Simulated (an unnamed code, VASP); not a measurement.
# Be: VASP beside the unnamed code

INCAR

```
  ALGO = Normal
  EDIFF = 1E-6
  ENCUT = 520
  ISIF = 2
  ISMEAR = -1
  LASPH = True
  LCHARG = False
  LREAL = False
  LWAVE = False
  NBANDS = 10
  NELM = 80
  PREC = Accurate
  SIGMA = 0.1
```

The input KPOINTS:

```
k-points
0
Gamma
  12 12 16
```

The input POSCAR:

```
Be
1.0
    3.4715216693      0.0000000000      0.0000000000
   -1.7357608346      3.0064259554      0.0000000000
    0.0000000000      0.0000000000      2.1198654641
Be
3
Direct
    1.0000000000      1.0000000000      1.0000000000
    0.3333333333      0.6666666667      0.5000000000
    0.6666666667      0.3333333333      0.5000000000
```

Input for the unnamed code:

```yaml
crystal:
  lattice:
    - [3.4715216693, 0.0, 0.0]
    - [-1.7357608346, 3.0064259554, 0.0]
    - [0.0, 0.0, 2.1198654641]
  atoms:
    - { symbol: Be, position: [1.0, 1.0, 1.0] }
    - { symbol: Be, position: [0.3333333333, 0.6666666667, 0.5] }
    - { symbol: Be, position: [0.6666666667, 0.3333333333, 0.5] }
hamiltonian:
  xc: lda
  pseudopotentials:
    kind: paw
    paw:
      Be: "pseudopotentials/Be.paw"
basis:
  ecutwfc: 420
  fft_grid_basis: typed
kpoints:
  mp_grid: { grid: [12, 12, 16], shift: [0, 0, 0] }
magnetization:
  spin_polarized: false
scf:
  occupations: { method: fermi_dirac, width: 0.1 }
  lower_state_search: "off"
output:
  stress: true
```

Alike in both runs: task single point; functional LDA; k mesh 12 × 12 × 16; occupations fermi-dirac, width 0.1 eV; no spin polarisation.

|  | VASP | unnamed code |
| --- | --- | --- |
| version | VASP 6.6.1 | unnamed code |
| potentials or method | VASP PAW LDA potentials, release 64 (Be), cutoff 520 eV | plane waves (420 eV) with PAW, scalar-relativistic |
| valence electrons in the cell | 6 | 6 |

```csv
,VASP,unnamed code,unnamed code less VASP
pressure (GPa),5.9,5.4,-0.47
"traceless stress, the component that is largest in VASP (GPa)",-0.65,-0.64,+0.008
```

LDA's correlation is that of Perdew and Zunger in VASP and of Perdew and Wang (1992) in the unnamed code.

How long it took:

- unnamed code: 1.2 s of wall time on 2 threads of an Intel Xeon Platinum 8259CL (Skylake/Cascade Lake).

Each time is that of a single run on a host shared with other jobs, which can slow it. A time includes anything else that the run computed. The unnamed code was a development build.
